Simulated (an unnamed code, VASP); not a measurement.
# TiBH: VASP beside the unnamed code

```
Ti B H
1.0
     3.04764    0.00000    0.00000
    -1.52382    2.63934    0.00000
     0.00000    0.00000    5.82894
Ti B H
2 2 2
Direct
  0.00000 0.00000 0.73431
  0.00000 0.00000 0.26569
  0.33333 0.66667 0.00000
  0.66667 0.33333 0.00000
  0.33333 0.66667 0.50000
  0.66667 0.33333 0.50000
```

Alike in both runs: functional PBE; k mesh 6 × 6 × 4; occupations gaussian, width 0.1 eV; no spin polarisation.

The unnamed code relaxed the structure, and its values are those at the end. VASP's run is a single point on that final structure, the one shown.

|  | VASP | unnamed code |
| --- | --- | --- |
| version | VASP 6.6.1 | unnamed code |
| potentials or method | VASP PAW PBE potentials, release 64 (Ti_sv, B, H) | scalar-relativistic, plane waves, PAW |
| plane-wave cutoff (eV) | 520 | 420 |
| valence electrons in the cell | 32 | 32 |

VASP gave:

- gap on the k mesh at the Fermi level (eV): none
- pressure (GPa): 0.1
- rms of the force components (eV/Å): 0.002

Q: What did the unnamed code give for the same quantities?

A: gap on the k mesh at the Fermi level (eV): none; pressure (GPa): 0.1; rms of the force components (eV/Å): 0.004.

A gap of «none» marks a metal or a gap that the smearing closes. With one functional, cell and mesh, what is left measures potentials, basis and numerics.

The k mesh is coarse, so the values compare programs but aren't converged.

Cost of the runs:

|  | VASP | unnamed code |
| --- | --- | --- |
| wall time | not given | 15 s |
| run on | 1 core | 1 thread |
| processor | Intel Xeon 6975P-C (Granite Rapids) | Arm Neoverse V1 |
| launch command | `mpirun -np 1 vasp_std > vasp.out` | `dft run input.yaml --threads 1 --pin off --max-ram 2048MiB --backend cpu --events-out ev --progress --plain --runs-dir out` |

Each run was timed once on a shared host, so it is rough. The unnamed code's time covers its whole relaxation, of 9 steps. The unnamed code was a development build. These times show the scale of the cost.
